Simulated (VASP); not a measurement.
# Zr8O15 (a cell with a defect) in VASP: single point with PBE

Aim: the single point of Zr8O15 (a cell with a defect) with PBE.

All numbers are computed with VASP 6.6.1; they aren't measurements. Logs are shortened: lines on timing, memory, paths and dates and some standing lists are left out, and cuts for length are marked.

### 1 The cell of the first run

The cell holds a defect, 23 atoms: a = 7.235 Å, b = 7.235 Å, c = 7.235 Å, α = 60.00°, β = 60.00°, γ = 60.00°.

### 2 Single point, PBE, collinear spin (atoms taken out, then relaxed in part)

INCAR

```
ALGO     = Normal         # electronic algorithm
EDIFF    = 1E-6           # SCF threshold, eV
ENCUT    = 520            # plane-wave cutoff, eV
GGA      = PE             # functional
GGA_COMPAT= F            
ISIF     = 2              # what is computed and relaxed
ISMEAR   = 0              # smearing method
ISPIN    = 2              # spin polarisation
LASPH    = T              # aspherical terms in the spheres
LCHARG   = T              # write CHGCAR
LELF     = T              # ELF
LMAXMIX  = 4              # l up to which the mixer works
LORBIT   = 11             # projections on sites
LREAL    = F              # projectors in reciprocal space
LVHAR    = T            
LWAVE    = F              # write WAVECAR
MAGMOM   = 0.1 0.1 0.1 0.1 0 0 0 0 0 0 0 0 0 0 0 0 0.1 0.1 0.1 0.1 0.1 0.1 0 # initial moments
NBANDS   = 114            # bands
NELECT   = 185.0        
NELM     = 200            # most SCF steps
PREC     = Accurate       # precision mode
SIGMA    = 0.01           # smearing width, eV
```

KPOINTS

```
k-points
0
Gamma
  2 2 2
```

POSCAR

```
Zr8O15
1.0
   -5.1158283606      5.1158283606      0.0000000000
   -5.1158283606      0.0000000000      5.1158283606
    0.0000000000      5.1158283606      5.1158283606
Zr O
8 15
Direct
    1.0032462910      1.0033207762      0.5045411329
    0.4950250424      1.0007257186      0.5039052094
    1.0032568016      0.4892793158      0.5045506981
    1.0027791589      1.0008030311     -0.0040336281
    0.5000126618      0.5033352102      0.4936838091
    0.4987642071      0.9977680707      0.0001849095
    0.9924198748      0.5033902913      0.0011228721
    0.4987487748      0.5036535870      0.0001669363
    0.3958487537      0.8528764360      0.3960376299
    0.8567961871      0.3929964360      0.3576741087
    0.8950025675      0.8526553630      0.8968841418
    0.3958350441      0.3556115956      0.3960554118
    0.3555858861      0.8942619900      0.8563961094
    0.8950047997      0.3558342290      0.8968642214
    0.3515149190      0.3979478018      0.8530856729
    0.6049056501      0.6445569984      0.1063497838
    0.1366404182      0.6224887310      0.1546896341
    0.6090716647      0.1407620163      0.1097994026
    0.6533510158      0.6217884381      0.6379741540
    0.1366147861      0.0867149702      0.1546733725
    0.0888955078      0.6608807244      0.5897442384
    0.6533504551      0.0873878009      0.6379553912
    0.1103360373      0.1392402463      0.6115508335
```

Potentials or basis: VASP PAW PBE potentials, release 64 (Zr_sv, O).

Launch:

```console
$ cat potpaw_PBE.64/Zr_sv/POTCAR potpaw_PBE.64/O/POTCAR > POTCAR
$ mpirun -np 1 vasp_std > vasp.out
```

OUTCAR:

```text
EDIFF = 1E-6
   ENCUT = 520
   GGA = PE
   ISIF = 2
   ISMEAR = 0
   ISPIN = 2
   LASPH = T
   LORBIT = 11
   LREAL = F
   NELECT = 185.0
   NELM = 200
   PREC = Accurate

 ion  position               nearest neighbor table
   1  0.003  0.003  0.505-  21 2.05  23 2.07  22 2.08  20 2.08  10 2.31  11 2.32   9 2.32   3 3.52
                             4 3.54   2 3.55   7 3.61   5 3.61   6 3.62   6 3.62   5 3.63   7 3.63
   2  0.495  0.001  0.504-  13 2.09  12 2.10   9 2.10  19 2.25  22 2.25  23 2.28  18 2.33   3 3.55
                             1 3.55   4 3.56   8 3.59   6 3.59   5 3.62   5 3.62   6 3.64   8 3.64
   3  0.003  0.489  0.505-  21 2.05  23 2.07  19 2.08  17 2.08  10 2.31  14 2.32  12 2.32   1 3.52
                             4 3.54   2 3.55   7 3.61   5 3.61   8 3.62   8 3.62   5 3.63   7 3.63
   4  0.003  0.001  0.996-  13 2.09  11 2.11  14 2.11  17 2.25  20 2.25  23 2.27  18 2.33   1 3.54
                             3 3.54   2 3.56   8 3.59   6 3.59   7 3.62   7 3.62   6 3.64   8 3.64
   5  0.500  0.503  0.494-  12 2.07   9 2.07  10 2.11  15 2.13  16 2.29  21 2.44  22 2.46  19 2.46
                             7 3.56   6 3.57   8 3.57   3 3.61   1 3.61   2 3.62   2 3.62   1 3.63
   6  0.499  0.998  0.000-  16 2.09  18 2.15  20 2.15  22 2.15  13 2.31   9 2.35  11 2.35  15 2.37
                             5 3.57   7 3.57   8 3.57   4 3.59   2 3.59   1 3.62   1 3.62   2 3.64
   7  0.992  0.503  0.001-  14 2.07  11 2.07  10 2.11  15 2.13  16 2.29  21 2.44  20 2.46  17 2.47
                             5 3.56   6 3.57   8 3.57   3 3.61   1 3.61   4 3.62   4 3.62   1 3.63
   8  0.499  0.504  0.000-  16 2.09  18 2.15  17 2.15  19 2.15  13 2.31  12 2.35  14 2.35  15 2.37
                             5 3.57   7 3.57   6 3.57   4 3.59   2 3.59   3 3.62   3 3.62   2 3.64
   9  0.396  0.853  0.396-   5 2.07   2 2.10   1 2.32   6 2.35
  10  0.857  0.393  0.358-   7 2.11   5 2.11   3 2.31   1 2.31
  11  0.895  0.853  0.897-   7 2.07   4 2.11   1 2.32   6 2.35
  12  0.396  0.356  0.396-   5 2.07   2 2.10   3 2.32   8 2.35
  13  0.356  0.894  0.856-   2 2.09   4 2.09   6 2.31   8 2.31
  14  0.895  0.356  0.897-   7 2.07   4 2.11   3 2.32   8 2.35
  15  0.352  0.398  0.853-   7 2.13   5 2.13   8 2.37   6 2.37
  16  0.605  0.645  0.106-   6 2.09   8 2.09   5 2.29   7 2.29
  17  0.137  0.622  0.155-   3 2.08   8 2.15   4 2.25   7 2.47
  18  0.609  0.141  0.110-   8 2.15   6 2.15   4 2.33   2 2.33
  19  0.653  0.622  0.638-   3 2.08   8 2.15   2 2.25   5 2.46
  20  0.137  0.087  0.155-   1 2.08   6 2.15   4 2.25   7 2.46
  21  0.089  0.661  0.590-   3 2.05   1 2.05   5 2.44   7 2.44
  22  0.653  0.087  0.638-   1 2.08   6 2.15   2 2.25   5 2.46
  23  0.110  0.139  0.612-   1 2.07   3 2.07   4 2.27   2 2.28

  LATTYP: Found a face centered cubic cell.
 ALAT       =    10.2316567212

  Lattice vectors:

 A1 = (  -5.1158283606,   5.1158283606,   0.0000000000)
 A2 = (  -5.1158283606,   0.0000000000,   5.1158283606)
 A3 = (   0.0000000000,   5.1158283606,   5.1158283606)

Analysis of symmetry for initial positions (statically):
=====================================================================
 Subroutine PRICEL returns:
 Original cell was already a primitive cell.

 Routine SETGRP: Setting up the symmetry group for a
 face centered cubic supercell.

 Subroutine GETGRP returns: Found  1 space group operations
 (whereof  1 operations were pure point group operations)
 out of a pool of 48 trial point group operations.

The static configuration has the point symmetry C_1 .

Analysis of symmetry for dynamics (positions and initial velocities):
=====================================================================
 Subroutine PRICEL returns:
 Original cell was already a primitive cell.

 Routine SETGRP: Setting up the symmetry group for a
 face centered cubic supercell.

 Subroutine GETGRP returns: Found  1 space group operations
 (whereof  1 operations were pure point group operations)
 out of a pool of 48 trial point group operations.

The dynamic configuration has the point symmetry C_1 .

Analysis of structural, dynamic, and magnetic symmetry:
=====================================================================
 Subroutine PRICEL returns:
 Original cell was already a primitive cell.

 Routine SETGRP: Setting up the symmetry group for a
 face centered cubic supercell.

 Subroutine GETGRP returns: Found  1 space group operations
 (whereof  1 operations were pure point group operations)
 out of a pool of 48 trial point group operations.

The overall configuration has the point symmetry C_1 .

 Subroutine INISYM returns: Found  1 space group operations
 (whereof  1 operations are pure point group operations),
 and found     1 'primitive' translations

----------------------------------------------------------------------------------------

                                     Primitive cell

  volume of cell :     267.7798

  direct lattice vectors                    reciprocal lattice vectors
[... 101 lines left out ...]
   NGXF,Y,Z  is equivalent  to a cutoff of  24.82, 24.82, 24.82 a.u.
 SYSTEM =  unknown system
   PREC   = accura    normal or accurate (medium, high low for compatibility)
   ISTART =      0    job   : 0-new  1-cont  2-samecut
   ICHARG =      2    charge: 1-file 2-atom 10-const
   ISPIN  =      2    spin polarized calculation?
   LNONCOLLINEAR =      F non collinear calculations
   LSORBIT =      F    spin-orbit coupling
   LASPH  =      T    aspherical Exc in radial PAW
   ENCUT  =  520.0 eV  38.22 Ry    6.18 a.u.  13.45 13.45 13.45*2*pi/ulx,y,z
   NELM   =    200;   NELMIN=  2; NELMDL= -5     # of ELM steps
   EDIFF  = 0.1E-05   stopping-criterion for ELM
   LREAL  =      F    real-space projection
   EDIFFG = 0.1E-04   stopping-criterion for IOM
   NSW    =      0    number of steps for IOM
   IBRION =     -1    ionic relax: 0-MD 1-quasi-New 2-CG
   NFREE  =      0    steps in history (QN), initial steepest desc. (CG)
   ISIF   =      2    stress and relaxation
   ISYM   =      2    0-nonsym 1-usesym 2-fastsym
   POTIM  = 0.5000    time-step for ionic-motion
   TEBEG  =    0.0;   TEEND  =   0.0 temperature during run
   PSTRESS=    0.0 pullay stress
   NELECT =     185.0000    total number of electrons
   NUPDOWN=      -1.0000    fix difference up-down
   EMIN   =  10.00;   EMAX   =-10.00  energy-range for DOS
   EFERMI =   0.00;   METHOD = LEGACY
   ISMEAR =     0;   SIGMA  =   0.01  broadening in eV -4-tet -1-fermi 0-gaus
   EFERMI_NEDOS =   21; number of points for ismear=-14 and -15
   IALGO  =     38    algorithm
   IMIX   =      4    mixing-type and parameters
     AMIX     =   0.40;   BMIX     =  1.00
     AMIX_MAG =   1.60;   BMIX_MAG =  1.00
  volume/ion in A,a.u.               =      11.64        78.57
  Fermi-wavevector in a.u.,A,eV,Ry     =   1.447236  2.734880 28.497306  2.094493
  Thomas-Fermi vector in A             =   2.565214
   LORBIT       =     11    0 simple, 1 ext, 2 COOP (PROOUT), +10 PAW based schemes
   GGA     = PE    functional components
   LHFCALC =     F    Hartree Fock is set to
   AEXX    =    0.0000 exact exchange contribution
   IVDW    =     0    specifies the selected vdW correction
   LEPSILON=     F    determine dielectric tensor
   LRPA    =     F    only Hartree local field effects (RPA)
 spin polarized calculation
 Gauss-broadening in eV      SIGMA  =   0.01
  energy-cutoff  :      520.00
  volume of cell :      267.78
 maximum number of plane-waves:      7239
 NGX is ok and might be reduce to    54
   NGX = 27   NGY = 27   NGZ = 27

 number of electron     185.0000006 magnetization       0.9999887

 Free energy of the ion-electron system (eV)
  ---------------------------------------------------
  ext. energy  EPLUGINS =         0.00000000
  ---------------------------------------------------
  free energy    TOTEN  =      -227.90194686 eV

  energy without entropy =     -227.90194686  energy(sigma->0) =     -227.90194686

 E-fermi :   9.1356     XC(G=0): -11.4866

 val. band max:        9.0616886464   @ k =   0.5000   0.5000   0.5000
 cond. band min:       9.8278489065   @ k =   0.0000   0.0000   0.0000
 fundamental gap:      0.7661602601
 Fermi energy:         9.1356362629

 spin component 1

 k-point     1 :       0.0000    0.0000    0.0000
  band No.  band energies     occupation
      1     -41.3348      1.00000
      2     -41.3162      1.00000
      3     -41.2551      1.00000
      4     -41.2403      1.00000
      5     -41.0968      1.00000
      6     -41.0822      1.00000
[... 845 lines left out ...]
    103      11.3681      0.00000
    104      11.4592      0.00000
 Fermi energy:         9.1356362629

 spin component 2

 k-point     1 :       0.0000    0.0000    0.0000
  band No.  band energies     occupation
      1     -41.3249      1.00000
      2     -41.3063      1.00000
      3     -41.2527      1.00000
      4     -41.2382      1.00000
      5     -41.0033      1.00000
      6     -40.9879      1.00000
[... 845 lines left out ...]
    103      11.4475      0.00000
    104      11.5090      0.00000
 [bands above 104 left out]

------------------------ aborting loop because EDIFF is reached ----------------------------------------

  FORCE on cell =-STRESS in cart. coord.  units (eV):
  Direction    XX          YY          ZZ          XY          YZ          ZX
  --------------------------------------------------------------------------------------
  -------------------------------------------------------------------------------------
  Total       -9.6974180     -1.3933641     -9.6978665      0.0079167      0.0100935     -2.4019423
  in kB      -58.0214806     -8.3367604    -58.0241642      0.0473673      0.0603911    -14.3712739
  external PRESSURE =     -41.4608017 kB  Pullay stress =       0.0000000 kB

 VOLUME and BASIS-vectors are now :
 -----------------------------------------------------------------------------
  energy-cutoff  :      520.00
  volume of cell :      267.78
      direct lattice vectors                 reciprocal lattice vectors
    -5.115828361  5.115828361  0.000000000    -0.097735883  0.097735883 -0.097735883
    -5.115828361  0.000000000  5.115828361    -0.097735883 -0.097735883  0.097735883
     0.000000000  5.115828361  5.115828361     0.097735883  0.097735883  0.097735883

 POSITION                                       TOTAL-FORCE (eV/Angst)
 -----------------------------------------------------------------------------------
     -0.03360      2.59775      2.59813        -0.003048     -0.006144      0.000029
     -2.53618      5.11036      2.58161        -0.017712      0.000210     -0.017928
     -2.51973      2.59786      5.08426         0.000515     -0.006908     -0.003174
     -0.01833      5.10941      5.09930         0.018354      0.004109      0.019053
     -5.13296      5.08358      5.10058         0.009390      0.014573      0.009340
     -7.65600      2.55254      5.10536        -0.015187     -0.007547      0.013644
[... 15 lines left out ...]
     -3.78949      6.60610      3.71073         0.004031     -0.016848     -0.002250
     -1.27679      3.69305      3.84092         0.002545      0.016367      0.003033
 -----------------------------------------------------------------------------------
    total drift:                               -0.000177      0.001703     -0.000436

  FREE ENERGIE OF THE ION-ELECTRON SYSTEM (eV)
  ---------------------------------------------------
  free  energy   TOTEN  =      -227.9019468630 eV

  energy  without entropy=     -227.9019468630  energy(sigma->0) =     -227.90194686

 total charge

# of ion       s       p       d       tot
------------------------------------------
    1        2.180   6.054   1.395   9.629
    2        2.167   6.041   1.343   9.552
    3        2.180   6.054   1.395   9.628
    4        2.167   6.042   1.342   9.551
    5        2.169   6.041   1.324   9.534
    6        2.163   6.039   1.282   9.484
[... 15 lines left out ...]
   22        1.564   3.512   0.000   5.076
   23        1.569   3.541   0.000   5.109
--------------------------------------------------
tot         40.827 101.185  10.691 152.703

 magnetization (x)

# of ion       s       p       d       tot
------------------------------------------
    1        0.001   0.002   0.040   0.043
    2        0.007   0.007   0.131   0.145
    3        0.001   0.002   0.040   0.043
    4        0.007   0.007   0.129   0.143
    5        0.000   0.000   0.003   0.003
    6        0.002   0.001   0.013   0.015
[... 15 lines left out ...]
   22        0.001   0.010   0.000   0.011
   23        0.004   0.020   0.000   0.024
--------------------------------------------------
tot          0.031   0.105   0.372   0.508
```

Run time: 8.6 min. Hardware: 1 thread of Intel Xeon 6975P-C (Granite Rapids), shared host; peak memory 0.7 GiB.

Results:

* Free energy: -227.9019 eV
* Largest force: 0.027 eV/Å
* Net moment: 1.00 μB per cell
* Site moments: Zr +0.04, +0.14, +0.00, +0.01 (each value once); O -0.00, +0.00, +0.01, +0.02 (each value once) μB
* Valence electrons inside the program's atomic spheres: Zr 9.63, 9.55, 9.53, 9.48, 9.54 (each value once); O 5.09, 5.10, 5.07, 5.08, 5.06, 5.11 (each value once)

Forces on the atoms (eV/Å):
```
Zr  -0.003 -0.006  0.000
Zr  -0.018  0.000 -0.018
Zr   0.001 -0.007 -0.003
Zr   0.018  0.004  0.019
Zr   0.009  0.015  0.009
Zr  -0.015 -0.008  0.014
Zr  -0.010  0.016 -0.009
Zr   0.013 -0.007 -0.014
O   -0.002 -0.012  0.001
O    0.000  0.019  0.001
O   -0.001 -0.015  0.002
O    0.001 -0.012 -0.001
O    0.001  0.017  0.000
O    0.002 -0.015 -0.002
O    0.000  0.006  0.000
O    0.001  0.016  0.000
O    0.002 -0.012 -0.005
O    0.002  0.011  0.002
O   -0.002 -0.017  0.003
O   -0.005 -0.012  0.000
O    0.000  0.019  0.000
O    0.004 -0.017 -0.002
O    0.003  0.016  0.003
```

Caveat: the k points lie up to 0.53 Å⁻¹ apart; the cell carries a net charge on a neutralising background, which shifts energy and pressure; the cell differs from its parent crystal (atoms taken out, then relaxed in part); the cell is charged against a uniform background, so pressure and absolute levels hang on convention.
